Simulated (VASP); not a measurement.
# Ga2SnSe4 (P4/mmm) in VASP: a series of runs, part 2 of 2

VASP 6.6.1.

### 3 Single point, PBE

This run uses another cell than the first one, of 29.14 Å³/atom.

INCAR reads:

```
PREC = Accurate ; ENCUT = 500
EDIFF = 1E-6 ; ISMEAR = 0
SIGMA = 0.15 ; LREAL = F
LASPH = T ; NELM = 120
ALGO = Normal ; ISIF = 2
LWAVE = F ; LCHARG = F
GGA = PE ; NBANDS = 41
GGA_COMPAT = F
```

KPOINTS reads:

```
regular mesh
0
Gamma
  2 2 2
```

POSCAR reads:

```
Ga2SnSe4
1.0
    5.3293243438      0.0000000000      0.0000000000
    0.0000000000      5.3293243438      0.0000000000
    0.0000000000      0.0000000000      7.1814933711
Ga Sn Se
2 1 4
Direct
    0.0000000000      0.0000000000      0.8304082846
    0.0000000000      0.0000000000      0.1695917154
    0.5000000000      0.5000000000      0.5000000000
    0.5000000000      0.0000000000      0.0000000000
    0.0000000000      0.5000000000      0.0000000000
    0.0000000000      0.0000000000      0.5000000000
    0.5000000000      0.5000000000      0.0000000000
```

Potentials or basis: VASP PAW PBE potentials, release 64 (Ga_d, Sn_d, Se).

Started as:

```sh
cat potpaw_PBE.64/Ga_d/POTCAR potpaw_PBE.64/Sn_d/POTCAR potpaw_PBE.64/Se/POTCAR > POTCAR
mpirun -np 1 vasp_std > vasp.out
```

OUTCAR:

```text
PREC = Accurate
   ENCUT = 500
   EDIFF = 1E-6
   ISMEAR = 0
   LREAL = F
   LASPH = T
   NELM = 120
   ISIF = 2
   GGA = PE

 ion  position               nearest neighbor table
   1  0.000  0.000  0.830-   6 2.37   2 2.44
   2  0.000  0.000  0.170-   6 2.37   1 2.44
   3  0.500  0.500  0.500-
   4  0.500  0.000  0.000-   7 2.66   7 2.66
   5  0.000  0.500  0.000-   7 2.66   7 2.66
   6  0.000  0.000  0.500-   1 2.37   2 2.37
   7  0.500  0.500  0.000-   4 2.66   5 2.66   4 2.66   5 2.66

  LATTYP: Found a simple tetragonal cell.
 ALAT       =     5.3293243438
 C/A-ratio  =     1.3475429356

  Lattice vectors:

 A1 = (   5.3293243438,   0.0000000000,   0.0000000000)
 A2 = (   0.0000000000,   5.3293243438,   0.0000000000)
 A3 = (   0.0000000000,   0.0000000000,   7.1814933711)

Analysis of symmetry for initial positions (statically):
=====================================================================
 Subroutine PRICEL returns:
 Original cell was already a primitive cell.

 Routine SETGRP: Setting up the symmetry group for a
 simple tetragonal supercell.

 Subroutine GETGRP returns: Found 16 space group operations
 (whereof 16 operations were pure point group operations)
 out of a pool of 16 trial point group operations.

The static configuration has the point symmetry D_4h.

Analysis of symmetry for dynamics (positions and initial velocities):
=====================================================================
 Subroutine PRICEL returns:
 Original cell was already a primitive cell.

 Routine SETGRP: Setting up the symmetry group for a
 simple tetragonal supercell.

 Subroutine GETGRP returns: Found 16 space group operations
 (whereof 16 operations were pure point group operations)
 out of a pool of 16 trial point group operations.
[... 111 lines left out ...]
     AMIX     =   0.40;   BMIX     =  1.00
     AMIX_MAG =   1.60;   BMIX_MAG =  1.00
  volume/ion in A,a.u.               =      29.14       196.63
  Fermi-wavevector in a.u.,A,eV,Ry     =   1.112453  2.102232 16.837923  1.237552
  Thomas-Fermi vector in A             =   2.249028
   LORBIT       =      0    0 simple, 1 ext, 2 COOP (PROOUT), +10 PAW based schemes
   GGA     = PE    functional components
   LHFCALC =     F    Hartree Fock is set to
   AEXX    =    0.0000 exact exchange contribution
   IVDW    =     0    specifies the selected vdW correction
   LEPSILON=     F    determine dielectric tensor
   LRPA    =     F    only Hartree local field effects (RPA)
 non-spin polarized calculation
 Gauss-broadening in eV      SIGMA  =   0.15
  energy-cutoff  :      500.00
  volume of cell :      203.97
 maximum number of plane-waves:      5224
 NGX is ok and might be reduce to    40
   NGX = 19   NGY = 19   NGZ = 27

 number of electron      64.0000012 magnetization

 Free energy of the ion-electron system (eV)
  ---------------------------------------------------
  ext. energy  EPLUGINS =         0.00000000
  ---------------------------------------------------
  free energy    TOTEN  =       -22.54934818 eV

  energy without entropy =      -22.52320244  energy(sigma->0) =      -22.53627531

 E-fermi :   3.1423     XC(G=0):  -8.7822

 val. band max:        3.1387912444   @ k =   0.5000   0.0000   0.5000
 cond. band min:       3.3627318728   @ k =   0.0000   0.0000   0.5000
 fundamental gap:      0.2239406284
 Fermi energy:         3.1423427593

 k-point     1 :       0.0000    0.0000    0.0000
  band No.  band energies     occupation
      1     -19.3956      2.00000
      2     -19.3925      2.00000
      3     -19.3575      2.00000
      4     -19.3575      2.00000
      5     -19.3372      2.00000
      6     -12.9311      2.00000
[... 253 lines left out ...]
     40       8.2709      0.00000
     41       8.2709      0.00000

------------------------ aborting loop because EDIFF is reached ----------------------------------------

  FORCE on cell =-STRESS in cart. coord.  units (eV):
  Direction    XX          YY          ZZ          XY          YZ          ZX
  --------------------------------------------------------------------------------------
  -------------------------------------------------------------------------------------
  Total        0.0836248      0.0836248      0.6093906      0.0000000      0.0000000      0.0000000
  in kB        0.6568805      0.6568805      4.7868220      0.0000000      0.0000000      0.0000000
  external PRESSURE =       2.0335276 kB  Pullay stress =       0.0000000 kB

 VOLUME and BASIS-vectors are now :
 -----------------------------------------------------------------------------
  energy-cutoff  :      500.00
  volume of cell :      203.97
      direct lattice vectors                 reciprocal lattice vectors
     5.329324344  0.000000000  0.000000000     0.187641047  0.000000000  0.000000000
     0.000000000  5.329324344  0.000000000     0.000000000  0.187641047  0.000000000
     0.000000000  0.000000000  7.181493371     0.000000000  0.000000000  0.139246804

 POSITION                                       TOTAL-FORCE (eV/Angst)
 -----------------------------------------------------------------------------------
      0.00000      0.00000      5.96357        -0.000000      0.000000      0.000095
      0.00000      0.00000      1.21792         0.000000      0.000000     -0.000095
      2.66466      2.66466      3.59075         0.000000     -0.000000      0.000000
      2.66466      0.00000      0.00000         0.000000     -0.000000      0.000000
      0.00000      2.66466      0.00000         0.000000     -0.000000      0.000000
      0.00000      0.00000      3.59075         0.000000     -0.000000      0.000000
      2.66466      2.66466      0.00000         0.000000     -0.000000      0.000000
 -----------------------------------------------------------------------------------
    total drift:                               -0.000000      0.000000      0.000000

  FREE ENERGIE OF THE ION-ELECTRON SYSTEM (eV)
  ---------------------------------------------------
  free  energy   TOTEN  =       -22.5493481848 eV

  energy  without entropy=      -22.5232024396  energy(sigma->0) =      -22.53627531
```

Run time: 3.2 min. Hardware: 1 thread of Intel Xeon 8259CL, shared host; peak memory 0.3 GiB.

What came out:

| Item | Value |
| --- | --- |
| Free energy | -22.5493 eV |
| Pressure | 0.2 GPa |
| Band gap on the k mesh | zero (bands 32 and 33 overlap by 2.00 eV) |

Stress tensor (GPa, compression positive):
```
0.07 0.00 0.00
0.00 0.07 0.00
0.00 0.00 0.48
```

Levels at points of the mesh, in eV from the Fermi level:
```csv
k point,band 28,band 29,band 30,band 31,band 32,band 33,band 34,band 35,band 36,band 37
"(0.00, 0.00, 0.00)",-2.27,-2.27,-1.52,-0.67,1.43,1.43,1.62,1.62,1.62,2.15
"(0.50, 0.00, 0.00)",-2.07,-1.43,-1.05,-0.92,-0.32,0.47,0.75,1.66,1.93,1.97
"(0.50, 0.50, 0.00)",-1.17,-1.14,-0.75,-0.75,-0.57,0.32,0.67,1.47,1.47,2.10
"(0.00, 0.00, 0.50)",-2.81,-2.81,-1.56,-1.31,0.22,1.06,1.33,1.33,2.97,2.97
"(0.50, 0.00, 0.50)",-2.15,-1.29,-1.22,-0.89,-0.21,0.00,0.32,0.34,1.21,2.42
"(0.50, 0.50, 0.50)",-1.48,-1.17,-1.14,-0.73,-0.73,-0.57,0.39,1.08,1.08,1.22
```

Caveat: the k points lie up to 0.59 Å⁻¹ apart, too coarse for converged energies and pressures of a metal; spin-orbit coupling is left out, which moves the levels of the heavy elements.
